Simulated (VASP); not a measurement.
# FrBr in VASP: settings compared

The runs below take FrBr through single point, with PBE, r2SCAN.

Everything below comes from runs of VASP 6.6.1. Logs are shortened: lines on timing, memory, paths and dates and some standing lists are left out, and cuts for length are marked.

### 1 The cell of the first run

It takes space group Pm-3m (No. 221, cubic). The conventional cell has a = 4.690 Å, b = 4.690 Å, c = 4.690 Å, α = 90.00°, β = 90.00°, γ = 90.00°. Fr (site symmetry m-3m) has 8 Br at 4.06 Å and 6 Fr at 4.69 Å within 5.3 Å. Br (site symmetry m-3m) has 8 Fr at 4.06 Å and 6 Br at 4.69 Å within 5.3 Å.

### 2 Single point, PBE

The input, INCAR:

```
PREC = Accurate
ENCUT = 520
EDIFF = 1E-6
ISMEAR = 0
SIGMA = 0.05
LREAL = F
LASPH = T
NELM = 100
ALGO = Normal
ISIF = 2
LWAVE = F
LCHARG = T
GGA = PE
LELF = T
LVHAR = T
NBANDS = 15
```

The input, KPOINTS:

```
regular mesh
0
Gamma
  4 4 4
```

The input, POSCAR:

```
FrBr
1.0
    4.6897362414      0.0000000000      0.0000000000
    0.0000000000      4.6897362414      0.0000000000
    0.0000000000      0.0000000000      4.6897362414
Fr Br
1 1
Direct
    0.0000000000      0.0000000000      0.0000000000
    0.5000000000      0.5000000000      0.5000000000
```

Potentials or basis: VASP PAW PBE potentials, release 64 (Fr_sv, Br).

Command:

```sh
$ cat potpaw_PBE.64/Fr_sv/POTCAR potpaw_PBE.64/Br/POTCAR > POTCAR
$ mpirun -np 1 vasp_std > vasp.out
```

OUTCAR:

```text
PREC = Accurate
   ENCUT = 520
   EDIFF = 1E-6
   ISMEAR = 0
   LREAL = F
   LASPH = T
   NELM = 100
   ISIF = 2
   GGA = PE

 ion  position               nearest neighbor table
   1  0.000  0.000  0.000-
   2  0.500  0.500  0.500-

  LATTYP: Found a simple cubic cell.
 ALAT       =     4.6897362414

  Lattice vectors:

 A1 = (   4.6897362414,   0.0000000000,   0.0000000000)
 A2 = (   0.0000000000,   4.6897362414,   0.0000000000)
 A3 = (   0.0000000000,   0.0000000000,   4.6897362414)

Analysis of symmetry for initial positions (statically):
=====================================================================
 Subroutine PRICEL returns:
 Original cell was already a primitive cell.

 Routine SETGRP: Setting up the symmetry group for a
 simple cubic supercell.

 Subroutine GETGRP returns: Found 48 space group operations
 (whereof 48 operations were pure point group operations)
 out of a pool of 48 trial point group operations.

The static configuration has the point symmetry O_h .

Analysis of symmetry for dynamics (positions and initial velocities):
=====================================================================
 Subroutine PRICEL returns:
 Original cell was already a primitive cell.

 Routine SETGRP: Setting up the symmetry group for a
 simple cubic supercell.

 Subroutine GETGRP returns: Found 48 space group operations
 (whereof 48 operations were pure point group operations)
 out of a pool of 48 trial point group operations.

The dynamic configuration has the point symmetry O_h .

 Subroutine INISYM returns: Found 48 space group operations
 (whereof 48 operations are pure point group operations),
 and found     1 'primitive' translations

----------------------------------------------------------------------------------------

                                     Primitive cell

  volume of cell :     103.1443

  direct lattice vectors                    reciprocal lattice vectors
     4.689736241  0.000000000  0.000000000     0.213231608  0.000000000  0.000000000
     0.000000000  4.689736241  0.000000000     0.000000000  0.213231608  0.000000000
     0.000000000  0.000000000  4.689736241     0.000000000  0.000000000  0.213231608

  length of vectors
     4.689736241  4.689736241  4.689736241     0.213231608  0.213231608  0.213231608

  position of ions in fractional coordinates (direct lattice)
     0.000000000  0.000000000  0.000000000
     0.500000000  0.500000000  0.500000000

  ion indices of the primitive-cell ions
   primitive index   ion index
                 1           1
                 2           2

----------------------------------------------------------------------------------------

 KPOINTS: regular mesh

Automatic generation of k-mesh.
 Grid dimensions read from file:
 generate k-points for:    4    4    4

 Generating k-lattice:

  Cartesian coordinates                     Fractional coordinates (reciprocal lattice)
     0.053307902  0.000000000  0.000000000     0.250000000  0.000000000  0.000000000
     0.000000000  0.053307902  0.000000000     0.000000000  0.250000000  0.000000000
     0.000000000  0.000000000  0.053307902     0.000000000  0.000000000  0.250000000

  Length of vectors
     0.053307902  0.053307902  0.053307902

  Shift w.r.t. Gamma in fractional coordinates (k-lattice)
     0.000000000  0.000000000  0.000000000

 Subroutine IBZKPT returns following result:
 ===========================================

 Found     10 irreducible k-points:

 Following reciprocal coordinates:
            Coordinates               Weight
  0.000000  0.000000  0.000000      1.000000
  0.250000  0.000000  0.000000      6.000000
  0.500000  0.000000  0.000000      3.000000
  0.250000  0.250000  0.000000     12.000000
  0.500000  0.250000  0.000000     12.000000
  0.500000  0.500000  0.000000      3.000000
  0.250000  0.250000  0.250000      8.000000
  0.500000  0.250000  0.250000     12.000000
  0.500000  0.500000  0.250000      6.000000
  0.500000  0.500000  0.500000      1.000000
   k-points           NKPTS =     10   k-points in BZ     NKDIM =     10   number of bands    NBANDS=     15
   number of dos      NEDOS =    301   number of ions     NIONS =      2
   total plane-waves  NPLWV =  46656
   dimension x,y,z NGX =    36 NGY =   36 NGZ =   36
   dimension x,y,z NGXF=    72 NGYF=   72 NGZF=   72
   ions per type =               1   1
   NGX,Y,Z   is equivalent  to a cutoff of  12.76, 12.76, 12.76 a.u.
   NGXF,Y,Z  is equivalent  to a cutoff of  25.52, 25.52, 25.52 a.u.
 SYSTEM =  unknown system
   PREC   = accura    normal or accurate (medium, high low for compatibility)
   ISTART =      0    job   : 0-new  1-cont  2-samecut
   ICHARG =      2    charge: 1-file 2-atom 10-const
   ISPIN  =      1    spin polarized calculation?
   LNONCOLLINEAR =      F non collinear calculations
   LSORBIT =      F    spin-orbit coupling
   LASPH  =      T    aspherical Exc in radial PAW
   ENCUT  =  520.0 eV  38.22 Ry    6.18 a.u.   8.72  8.72  8.72*2*pi/ulx,y,z
   NELM   =    100;   NELMIN=  2; NELMDL= -5     # of ELM steps
   EDIFF  = 0.1E-05   stopping-criterion for ELM
   LREAL  =      F    real-space projection
   EDIFFG = 0.1E-04   stopping-criterion for IOM
   NSW    =      0    number of steps for IOM
   IBRION =     -1    ionic relax: 0-MD 1-quasi-New 2-CG
   NFREE  =      0    steps in history (QN), initial steepest desc. (CG)
   ISIF   =      2    stress and relaxation
   ISYM   =      2    0-nonsym 1-usesym 2-fastsym
   POTIM  = 0.5000    time-step for ionic-motion
   TEBEG  =    0.0;   TEEND  =   0.0 temperature during run
   PSTRESS=    0.0 pullay stress
   NELECT =      16.0000    total number of electrons
   NUPDOWN=      -1.0000    fix difference up-down
   EMIN   =  10.00;   EMAX   =-10.00  energy-range for DOS
   EFERMI =   0.00;   METHOD = LEGACY
   ISMEAR =     0;   SIGMA  =   0.05  broadening in eV -4-tet -1-fermi 0-gaus
   EFERMI_NEDOS =   21; number of points for ismear=-14 and -15
   IALGO  =     38    algorithm
   IMIX   =      4    mixing-type and parameters
     AMIX     =   0.40;   BMIX     =  1.00
     AMIX_MAG =   1.60;   BMIX_MAG =  1.00
  volume/ion in A,a.u.               =      51.57       348.03
  Fermi-wavevector in a.u.,A,eV,Ry     =   0.879629  1.662259 10.527479  0.773748
  Thomas-Fermi vector in A             =   1.999879
   LORBIT       =      0    0 simple, 1 ext, 2 COOP (PROOUT), +10 PAW based schemes
   GGA     = PE    functional components
   LHFCALC =     F    Hartree Fock is set to
   AEXX    =    0.0000 exact exchange contribution
   IVDW    =     0    specifies the selected vdW correction
   LEPSILON=     F    determine dielectric tensor
   LRPA    =     F    only Hartree local field effects (RPA)
 non-spin polarized calculation
 Gauss-broadening in eV      SIGMA  =   0.05
  energy-cutoff  :      520.00
  volume of cell :      103.14
 maximum number of plane-waves:      2801
 NGX is ok and might be reduce to    36
   NGX = 17   NGY = 17   NGZ = 17

 number of electron      16.0000000 magnetization

 Free energy of the ion-electron system (eV)
  ---------------------------------------------------
  ext. energy  EPLUGINS =         0.00000000
  ---------------------------------------------------
  free energy    TOTEN  =        -5.71593819 eV

  energy without entropy =       -5.71593819  energy(sigma->0) =       -5.71593819

 E-fermi :  -0.7629     XC(G=0):  -7.1742

 val. band max:       -1.0574281683   @ k =   0.5000   0.5000   0.0000
 cond. band min:       2.3089325163   @ k =   0.0000   0.0000   0.0000
 fundamental gap:      3.3663606846
 Fermi energy:        -0.7629463753

 k-point     1 :       0.0000    0.0000    0.0000
  band No.  band energies     occupation
      1     -23.1640      2.00000
      2     -13.1678      2.00000
      3      -6.7757      2.00000
      4      -6.7757      2.00000
      5      -6.7757      2.00000
      6      -1.0640      2.00000
      7      -1.0640      2.00000
      8      -1.0640      2.00000
      9       2.3089      0.00000
     10       4.0672      0.00000
     11       4.0672      0.00000
     12       7.8306      0.00000
     13       7.8306      0.00000
     14       7.8306      0.00000
     15      10.3141      0.00000

 k-point     2 :       0.2500    0.0000    0.0000
  band No.  band energies     occupation
      1     -23.1570      2.00000
      2     -13.1620      2.00000
      3      -6.9484      2.00000
      4      -6.7440      2.00000
      5      -6.7440      2.00000
      6      -1.5785      2.00000
      7      -1.1150      2.00000
      8      -1.1150      2.00000
      9       3.4222      0.00000
     10       4.3809      0.00000
     11       4.9811      0.00000
     12       7.4636      0.00000
     13       7.4636      0.00000
     14       8.0408      0.00000
     15       8.0948      0.00000

 k-point     3 :       0.5000    0.0000    0.0000
  band No.  band energies     occupation
      1     -23.1500      2.00000
      2     -13.1564      2.00000
      3      -7.1075      2.00000
      4      -6.7116      2.00000
      5      -6.7116      2.00000
      6      -1.9657      2.00000
      7      -1.1683      2.00000
      8      -1.1683      2.00000
      9       4.8707      0.00000
     10       4.8872      0.00000
     11       5.7975      0.00000
     12       6.8042      0.00000
     13       7.3415      0.00000
     14       7.3415      0.00000
     15       8.4996      0.00000
[... 91 lines left out ...]
 k-point     9 :       0.5000    0.5000    0.2500
  band No.  band energies     occupation
      1     -23.1304      2.00000
      2     -13.0972      2.00000
      3      -7.1240      2.00000
      4      -7.1240      2.00000
      5      -6.8774      2.00000
      6      -1.6002      2.00000
      7      -1.6002      2.00000
      8      -1.4426      2.00000
      9       5.0738      0.00000
     10       5.2774      0.00000
     11       6.1923      0.00000
     12       6.1923      0.00000
     13       7.9709      0.00000
     14       7.9709      0.00000
     15       9.3972      0.00000

 k-point    10 :       0.5000    0.5000    0.5000
  band No.  band energies     occupation
      1     -23.1240      2.00000
      2     -13.0815      2.00000
      3      -7.0701      2.00000
      4      -7.0701      2.00000
      5      -7.0701      2.00000
      6      -1.7620      2.00000
      7      -1.7620      2.00000
      8      -1.7620      2.00000
      9       6.4506      0.00000
     10       6.4506      0.00000
     11       6.4506      0.00000
     12       7.3665      0.00000
     13       7.3665      0.00000
     14       7.3665      0.00000
     15       9.4609      0.00000

------------------------ aborting loop because EDIFF is reached ----------------------------------------

  FORCE on cell =-STRESS in cart. coord.  units (eV):
  Direction    XX          YY          ZZ          XY          YZ          ZX
  --------------------------------------------------------------------------------------
  -------------------------------------------------------------------------------------
  Total       -0.7588175     -0.7588175     -0.7588175     -0.0000000     -0.0000000      0.0000000
  in kB      -11.7869836    -11.7869836    -11.7869836     -0.0000000     -0.0000000      0.0000000
  external PRESSURE =     -11.7869836 kB  Pullay stress =       0.0000000 kB

 VOLUME and BASIS-vectors are now :
 -----------------------------------------------------------------------------
  energy-cutoff  :      520.00
  volume of cell :      103.14
      direct lattice vectors                 reciprocal lattice vectors
     4.689736241  0.000000000  0.000000000     0.213231608  0.000000000  0.000000000
     0.000000000  4.689736241  0.000000000     0.000000000  0.213231608  0.000000000
     0.000000000  0.000000000  4.689736241     0.000000000  0.000000000  0.213231608

 POSITION                                       TOTAL-FORCE (eV/Angst)
 -----------------------------------------------------------------------------------
      0.00000      0.00000      0.00000         0.000000      0.000000      0.000000
      2.34487      2.34487      2.34487         0.000000      0.000000      0.000000
 -----------------------------------------------------------------------------------
    total drift:                                0.000000      0.000000      0.000000

  FREE ENERGIE OF THE ION-ELECTRON SYSTEM (eV)
  ---------------------------------------------------
  free  energy   TOTEN  =        -5.7159381908 eV

  energy  without entropy=       -5.7159381908  energy(sigma->0) =       -5.71593819
```

It took 13 s on 1 thread of Intel Xeon Platinum 8488C (Sapphire Rapids), shared host; peak memory 0.22 GiB.

What came out:

| Item | Value |
| --- | --- |
| Free energy | -5.7159 eV |
| Pressure | -1.2 GPa |
| Band gap on the k mesh | 3.37 eV (least direct gap 3.37 eV) |

Caveat: spin-orbit coupling is left out, which moves the levels of the heavy elements.

### 3 Single point, r2SCAN

This run uses another cell than the first one, of 42.83 Å³/atom.

The input, POSCAR:

```
FrBr
1.0
    4.4080572136      0.0000000000      0.0000000000
    0.0000000000      4.4080572136      0.0000000000
    0.0000000000      0.0000000000      4.4080572136
Fr Br
1 1
Direct
    0.0000000000      0.0000000000      0.0000000000
    0.5000000000      0.5000000000      0.5000000000
```

The input, INCAR.step1:

```
SYSTEM = FrBr
PREC = Accurate
ENCUT = 520
ISMEAR = -5
SIGMA = 0.05
LREAL = .False.
LASPH = .True.
NELM = 80
NBANDS = 15
GGA = PE
ALGO = Normal
EDIFF = 1E-4
LWAVE = .True.
LCHARG = .False.
```

The input, INCAR.step2:

```
SYSTEM = FrBr
PREC = Accurate
ENCUT = 520
EDIFF = 1E-7
ISMEAR = 0
SIGMA = 0.05
LREAL = .False.
LASPH = .True.
NELM = 80
ALGO = Normal
ISIF = 2
LWAVE = .False.
LCHARG = .False.
METAGGA = R2SCAN
LMIXTAU = .True.
LORBIT = 11
NBANDS = 15
ISTART = 1
```

The input, KPOINTS:

```
Automatic mesh
0
Gamma
  6 6 6
  0 0 0
```

Potentials or basis: VASP PAW PBE potentials, release 64 (Fr_sv, Br).

Command:

```sh
$ cat potpaw_PBE.64/Fr_sv/POTCAR potpaw_PBE.64/Br/POTCAR > POTCAR
$ cp INCAR.step1 INCAR
$ mpirun -np 1 vasp_std > vasp.out
$ cp INCAR.step2 INCAR
$ mpirun -np 1 vasp_std > vasp.out
```

Run time: 61 s. Hardware: 1 thread of Intel Xeon Platinum 8488C (Sapphire Rapids), shared host; peak memory 0.23 GiB.

The run converged. Its results:

* Free energy: -79.5821 eV
* Pressure: 0.0 GPa
* Band gap on the k mesh: 4.58 eV
* Valence electrons inside the program's atomic spheres: Fr 7.20; Br 4.92

Levels at points of the mesh, in eV from the valence-band top:
```csv
k point,band 5,band 6,band 7,band 8,band 9,band 10,band 11,band 12
"(0.00, 0.00, 0.00)",-5.46,0.00,0.00,0.00,4.58,5.54,5.54,10.29
"(0.50, 0.00, 0.00)",-5.32,-1.25,-0.23,-0.23,6.62,7.47,8.42,8.57
"(0.50, 0.50, 0.00)",-5.25,-0.43,-0.43,-0.07,5.68,6.14,8.11,8.11
"(0.50, 0.50, 0.50)",-5.93,-1.07,-1.07,-1.07,9.02,9.02,9.02,10.05
```

Caveat: the PAW data sets were made with another functional, which shifts forces and pressure a little; spin-orbit coupling is left out, which moves the levels of the heavy elements.

[end of part 1 of 2]
